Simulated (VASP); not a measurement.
Input of a VASP 6.6.1 run:

File INCAR:

```
PREC     = Accurate       # precision mode
ENCUT    = 400            # plane-wave cutoff, eV
EDIFF    = 1E-6           # SCF threshold, eV
ISMEAR   = 0              # smearing method
SIGMA    = 0.04           # smearing width, eV
LREAL    = F              # projectors in reciprocal space
LASPH    = T              # aspherical terms in the spheres
NELM     = 120            # most SCF steps
ALGO     = Normal         # electronic algorithm
ISIF     = 2              # what is computed and relaxed
LWAVE    = F              # write WAVECAR
LCHARG   = F              # write CHGCAR
LDIPOL   = T            
IDIPOL   = 3            
DIPOL    = 0.5 0.5 0.621
GGA      = PS             # functional
IVDW     = 13             # dispersion correction
NBANDS   = 20             # bands
GGA_COMPAT= F            
NELMDL   = -8
```

Contents of KPOINTS:

```
regular mesh
0
Gamma
  12 12 1
```

POSCAR

```
MoSeS
1.0
    3.1579785910      0.0000000000      0.0000000000
   -1.5789892955      2.7348896845      0.0000000000
    0.0000000000      0.0000000000     24.5400000000
S Mo Se
1 1 1
Direct
    0.0000000000      0.0000000000      0.5565034189
    0.3333333333      0.6666666667      0.6190198729
    0.0000000000      0.0000000000      0.6888006040
```

Potentials or basis: VASP PAW PBE potentials, release 64 (S, Mo_sv, Se).

Command:

```sh
$ cat potpaw_PBE.64/S/POTCAR potpaw_PBE.64/Mo_sv/POTCAR potpaw_PBE.64/Se/POTCAR > POTCAR
$ mpirun -np 1 vasp_std > vasp.out
```

(1) What does it give for the largest force?

(2) Estimate the dispersion energy per atom.

(3) Predict the band gap on the k mesh.

## Answers

(1) 0.064 eV/Å.

(2) -0.183 eV.

(3) 1.69 eV (least direct gap 1.87 eV).

Caveat: the PAW data sets were made with another functional, which shifts forces and pressure a little.

Run time: the PBEsol+D4 single point behind this (3 atoms in its input) took 3.1 min of wall time on one MPI rank of Intel Xeon 8481C. The host was shared, so the time is rough.
